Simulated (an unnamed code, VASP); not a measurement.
HgTe: VASP beside the unnamed code

The input INCAR:

```
SYSTEM = HgTe
  PREC = Accurate
  ENCUT = 520
  EDIFF = 1E-6
  ISMEAR = 0
  SIGMA = 0.1
  LREAL = .FALSE.
  LASPH = .TRUE.
  NELM = 80
  ALGO = Normal
  ISIF = 2
  LWAVE = .FALSE.
  LCHARG = .FALSE.
  GGA = PS
  NBANDS = 26
```

Contents of KPOINTS:

```
regular mesh
0
G
  12 12 8
  0 0 0
```

The input POSCAR:

```
HgTe
1.0
    3.2556397153      3.2556397153      0.0000000000
   -3.2556397153      3.2556397153      0.0000000000
    0.0000000000      0.0000000000      6.7717306078
Hg Te
2 2
Direct
    0.0000000000      0.0000000000      0.0000000000
    0.5000000000      0.5000000000      0.5000000000
    0.5000000000      0.0000000000      0.7500000000
    0.0000000000      0.5000000000      0.2500000000
```

Input for the unnamed code:

```yaml
crystal:
  lattice:
    - [3.2556397153, 3.2556397153, 0.0]
    - [-3.2556397153, 3.2556397153, 0.0]
    - [0.0, 0.0, 6.7717306078]
  atoms:
    - { symbol: Hg, position: [0.0, 0.0, 0.0] }
    - { symbol: Hg, position: [0.5, 0.5, 0.5] }
    - { symbol: Te, position: [0.5, 0.0, 0.75] }
    - { symbol: Te, position: [0.0, 0.5, 0.25] }
basis:
  ecutwfc: 420
kpoints:
  mp_grid: { grid: [12, 12, 8] }
hamiltonian:
  xc: pbesol
scf:
  occupations: { method: gaussian, width: 0.1 }
output:
  forces: true
  stress: true
  eigenvalues: true
```

Change from the starting cell: strain along c alone, the other axes held, atoms relaxed: +4.0 %.

Alike in both runs: task single point; functional PBEsol; k mesh 12 × 12 × 8; occupations gaussian, width 0.1 eV; no spin polarisation.

|  | VASP | unnamed code |
| --- | --- | --- |
| version | VASP 6.6.1 | unnamed code |
| potentials or method | VASP PAW PBE potentials, release 64 (Hg, Te) | scalar-relativistic, plane waves, PAW |
| plane-wave cutoff (eV) | 520 | 420 |
| valence electrons in the cell | 36 | 72 |

```csv
,VASP,unnamed code,unnamed code less VASP
gap on the k mesh at the Fermi level (eV),none,none,-
pressure (GPa),-1.5,-1.5,-0.08
"traceless stress, the component that is largest in VASP (GPa)",-0.48,-0.48,0.000
```

VASP's potentials were made for PBE, not for PBEsol. A gap of «none» marks a metal or a gap that the smearing closes. VASP's potentials hold 36 valence electrons a cell and the unnamed code's 72, so a difference there can come from the potentials and not from the codes.

Neither program's run includes spin-orbit coupling.

Run times:

|  | VASP | unnamed code |
| --- | --- | --- |
| wall time | not given | 74 s |
| run on | 1 core | 1 thread |
| processor | Intel Xeon Platinum 8488C (Sapphire Rapids) | Arm Neoverse V2 |
| launch command | `mpirun -np 1 vasp_std > vasp.out` | `dft run input.yaml --threads 1 --pin off --max-ram 2560MiB --backend cpu --events-out ev --progress --plain --runs-dir out` |

Each time is that of a single run on a host shared with other jobs, which can slow it. A time includes anything else that the run computed. The unnamed code was a development build. These times show the scale of the cost.
